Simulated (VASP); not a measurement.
Set up this calculation in VASP 6.6.1, as the native input.

```
Task                   : single point
Functional             : PBE
Potentials or basis    : VASP PAW PBE potentials, release 64 (Pt, O, S)
Cutoff                 : 520 eV
k mesh                 : 6 × 6 × 1
Occupations            : gaussian, width 0.01 eV
Spin                   : non-collinear spin, zero start, spin-orbit coupling
Starting moments       : [[0.0, 0.0, 0.0], [0.0, 0.0, 0.0], [0.0, 0.0, 0.0]] μB
Dipole correction      : yes
Further INCAR settings : ALGO = Normal; EDIFF = 1e-06; NBANDS = 35
```

The structure of PtSO lies in POSCAR:

```
PtSO
1.0
    3.3429149168      0.0000000000      0.0000000000
   -1.6714574584      2.8950492407      0.0000000000
    0.0000000000      0.0000000000     29.1078253048
Pt O S
1 1 1
Direct
    0.0000000000      0.0000000000      0.3119033094
    0.3333333333      0.6666666667      0.3450409456
    0.6666666667      0.3333333333      0.2706413587
```

These files were run (other wordings do the same):

INCAR

```
SYSTEM = PtSO
  ALGO = Normal
  DIPOL = 0.5 0.5 0.309
  EDIFF = 1E-6
  ENCUT = 520
  GGA = PE
  GGA_COMPAT = .False.
  IDIPOL = 3
  ISIF = 2
  ISMEAR = 0
  LASPH = .True.
  LCHARG = .False.
  LDIPOL = .True.
  LMAXMIX = 4
  LORBIT = 11
  LORBMOM = .True.
  LREAL = .False.
  LSORBIT = .True.
  LWAVE = .False.
  MAGMOM = 0 0 0 0 0 0 0 0 0
  NBANDS = 35
  NELM = 150
  PREC = Accurate
  SIGMA = 0.01
```

KPOINTS

```
k-points
0
Gamma
  6 6 1
  0 0 0
```

Potentials or basis: VASP PAW PBE potentials, release 64 (Pt, O, S).

Launch:

```console
$ cat potpaw_PBE.64/Pt/POTCAR potpaw_PBE.64/O/POTCAR potpaw_PBE.64/S/POTCAR > POTCAR
$ mpirun -np 1 vasp_ncl > vasp.out
```

Results of the run:

- Largest force: 0.332 eV/Å
- Net moment: 0.00 μB per cell
- Valence electrons inside the program's atomic spheres: Pt 9.39; O 4.87; S 3.69

Caveat: the k points lie up to 0.36 Å⁻¹ apart.

It took 7.2 min on 1 thread of Intel(R) Xeon(R) Platinum 8488C (Sapphire Rapids), on a shared host, peak memory 1.1 GiB.
